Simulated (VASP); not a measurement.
# Al2C3 (P4/mmm) in VASP: further runs, part 2 of 2

VASP 6.6.1. Earlier steps stand in the parts before.

### 3 Single point, PBE

This run uses another cell than the first one, of 12.88 Å³/atom.

Contents of INCAR:

```
PREC = Accurate
ENCUT = 600
EDIFF = 1E-6
ISMEAR = 0
SIGMA = 0.1
LREAL = F
LASPH = T
NELM = 120
ALGO = Normal
ISIF = 2
LWAVE = F
LCHARG = F
GGA = PE
NBANDS = 17
GGA_COMPAT = F
```

Contents of KPOINTS:

```
Automatic mesh
0
Gamma
  4 4 4
```

Contents of POSCAR:

```
Al2C3
1.0
    3.7750934600      0.0000000000      0.0000000000
    0.0000000000      3.7750934600      0.0000000000
    0.0000000000      0.0000000000      4.5173588900
Al C
2 3
Direct
    0.0000000000      0.5000000000      0.5000000000
    0.5000000000      0.0000000000      0.5000000000
    0.5000000000      0.5000000000      0.2998829600
    0.5000000000      0.5000000000      0.7001170400
    0.0000000000      0.0000000000      0.0000000000
```

Potentials or basis: VASP PAW PBE potentials, release 64 (Al, C).

Launch:

```console
$ cat potpaw_PBE.64/Al/POTCAR potpaw_PBE.64/C/POTCAR > POTCAR
$ mpirun -np 1 vasp_std > vasp.out
```

OUTCAR:

```text
PREC = Accurate
   ENCUT = 600
   EDIFF = 1E-6
   ISMEAR = 0
   LREAL = F
   LASPH = T
   NELM = 120
   ISIF = 2
   GGA = PE

 ion  position               nearest neighbor table
   1  0.000  0.500  0.500-   3 2.09   4 2.09   3 2.09   4 2.09   2 2.67   2 2.67   2 2.67   2 2.67

   2  0.500  0.000  0.500-   3 2.09   4 2.09   3 2.09   4 2.09   1 2.67   1 2.67   1 2.67   1 2.67

   3  0.500  0.500  0.300-   4 1.81   2 2.09   1 2.09   2 2.09   1 2.09
   4  0.500  0.500  0.700-   3 1.81   2 2.09   1 2.09   2 2.09   1 2.09
   5  0.000  0.000  0.000-

  LATTYP: Found a simple tetragonal cell.
 ALAT       =     3.7750934600
 C/A-ratio  =     1.1966217361

  Lattice vectors:

 A1 = (   3.7750934600,   0.0000000000,   0.0000000000)
 A2 = (   0.0000000000,   3.7750934600,   0.0000000000)
 A3 = (   0.0000000000,   0.0000000000,   4.5173588900)

Analysis of symmetry for initial positions (statically):
=====================================================================
 Subroutine PRICEL returns:
 Original cell was already a primitive cell.

 Routine SETGRP: Setting up the symmetry group for a
 simple tetragonal supercell.

 Subroutine GETGRP returns: Found 16 space group operations
 (whereof 16 operations were pure point group operations)
 out of a pool of 16 trial point group operations.

The static configuration has the point symmetry D_4h.

Analysis of symmetry for dynamics (positions and initial velocities):
=====================================================================
 Subroutine PRICEL returns:
 Original cell was already a primitive cell.

 Routine SETGRP: Setting up the symmetry group for a
 simple tetragonal supercell.

 Subroutine GETGRP returns: Found 16 space group operations
 (whereof 16 operations were pure point group operations)
 out of a pool of 16 trial point group operations.
[... 118 lines left out ...]
   IMIX   =      4    mixing-type and parameters
     AMIX     =   0.40;   BMIX     =  1.00
     AMIX_MAG =   1.60;   BMIX_MAG =  1.00
  volume/ion in A,a.u.               =      12.88        86.89
  Fermi-wavevector in a.u.,A,eV,Ry     =   1.070498  2.022947 15.591799  1.145965
  Thomas-Fermi vector in A             =   2.206209
   LORBIT       =      0    0 simple, 1 ext, 2 COOP (PROOUT), +10 PAW based schemes
   GGA     = PE    functional components
   LHFCALC =     F    Hartree Fock is set to
   AEXX    =    0.0000 exact exchange contribution
   IVDW    =     0    specifies the selected vdW correction
   LEPSILON=     F    determine dielectric tensor
   LRPA    =     F    only Hartree local field effects (RPA)
 non-spin polarized calculation
 Gauss-broadening in eV      SIGMA  =   0.10
  energy-cutoff  :      600.00
  volume of cell :       64.38
 maximum number of plane-waves:      2166
   NGX = 15   NGY = 15   NGZ = 19

 number of electron      18.0000000 magnetization

 Free energy of the ion-electron system (eV)
  ---------------------------------------------------
  ext. energy  EPLUGINS =         0.00000000
  ---------------------------------------------------
  free energy    TOTEN  =       -23.80025378 eV

  energy without entropy =      -23.78436629  energy(sigma->0) =      -23.79231004

 E-fermi :   5.1625     XC(G=0): -10.1966

 val. band max:        5.0405049969   @ k =   0.5000   0.5000   0.5000
 cond. band min:       5.2185331544   @ k =   0.5000   0.0000   0.2500
 fundamental gap:      0.1780281575
 Fermi energy:         5.1624517710

 k-point     1 :       0.0000    0.0000    0.0000
  band No.  band energies     occupation
      1      -9.9585      2.00000
      2      -4.1100      2.00000
      3      -2.5654      2.00000
      4      -0.0147      2.00000
      5      -0.0147      2.00000
      6       2.2807      2.00000
[... 337 lines left out ...]
      4      -1.7411      2.00000
      5      -1.7411      2.00000
      6       0.7155      2.00000
[... 9 lines left out ...]
     16      13.2857      0.00000
     17      15.6369      0.00000

------------------------ aborting loop because EDIFF is reached ----------------------------------------

  FORCE on cell =-STRESS in cart. coord.  units (eV):
  Direction    XX          YY          ZZ          XY          YZ          ZX
  --------------------------------------------------------------------------------------
  -------------------------------------------------------------------------------------
  Total       -2.0616980     -2.0616980     -6.5209202      0.0000000      0.0000000     -0.0000000
  in kB      -51.3092458    -51.3092458   -162.2854017      0.0000000      0.0000000     -0.0000000
  external PRESSURE =     -88.3012978 kB  Pullay stress =       0.0000000 kB

 VOLUME and BASIS-vectors are now :
 -----------------------------------------------------------------------------
  energy-cutoff  :      600.00
  volume of cell :       64.38
      direct lattice vectors                 reciprocal lattice vectors
     3.775093460  0.000000000  0.000000000     0.264894104  0.000000000  0.000000000
     0.000000000  3.775093460  0.000000000     0.000000000  0.264894104  0.000000000
     0.000000000  0.000000000  4.517358890     0.000000000  0.000000000  0.221368287

 POSITION                                       TOTAL-FORCE (eV/Angst)
 -----------------------------------------------------------------------------------
      0.00000      1.88755      2.25868         0.000000      0.000000      0.000000
      1.88755      0.00000      2.25868         0.000000      0.000000      0.000000
      1.88755      1.88755      1.35468         0.000000     -0.000000      0.669056
      1.88755      1.88755      3.16268        -0.000000     -0.000000     -0.669056
      0.00000      0.00000      0.00000         0.000000      0.000000      0.000000
 -----------------------------------------------------------------------------------
    total drift:                                0.000000      0.000000     -0.000000

  FREE ENERGIE OF THE ION-ELECTRON SYSTEM (eV)
  ---------------------------------------------------
  free  energy   TOTEN  =       -23.8002537815 eV

  energy  without entropy=      -23.7843662944  energy(sigma->0) =      -23.79231004
```

Wall time 12 s (1 thread of Intel Xeon 8481C, shared host); peak memory 0.18 GiB.

What came out:

```yaml
Free_energy: -23.8003 eV
Pressure: -8.8 GPa
Largest_force: 0.669 eV/Å
Band_gap_on_the_k_mesh: zero (bands 9 and 10 overlap by 1.42 eV)
```

Forces in eV/Å, atoms in the order of the input:
```
Al   0.000  0.000  0.000
Al   0.000  0.000  0.000
C    0.000  0.000  0.669
C    0.000  0.000 -0.669
C    0.000  0.000  0.000
```

Levels at points of the mesh, in eV from the Fermi level:
```tsv
k point	band 5	band 6	band 7	band 8	band 9	band 10	band 11	band 12	band 13	band 14
(0.00, 0.00, 0.00)	-5.18	-2.88	-1.73	-0.69	0.12	0.12	0.47	0.47	1.86	6.66
(0.50, 0.00, 0.00)	-4.60	-4.11	-3.23	-0.48	-0.27	0.40	1.29	1.37	2.78	3.85
(0.50, 0.50, 0.00)	-6.66	-2.94	-1.78	-1.45	-1.45	-1.30	-0.17	-0.17	6.28	6.28
(0.00, 0.00, 0.50)	-4.85	-4.31	-1.51	-1.51	-0.28	1.68	1.68	2.57	2.59	3.78
(0.50, 0.00, 0.50)	-4.41	-1.29	-0.77	-0.76	-0.37	-0.16	0.06	1.49	2.45	3.49
(0.50, 0.50, 0.50)	-6.90	-4.45	-3.64	-3.64	-0.12	1.88	1.88	2.67	4.45	6.20
```

Caveat: the k points lie up to 0.42 Å⁻¹ apart, too coarse for converged energies and pressures of a metal.

The gap in the log of VASP goes by the Fermi energy; the results here count the filled bands.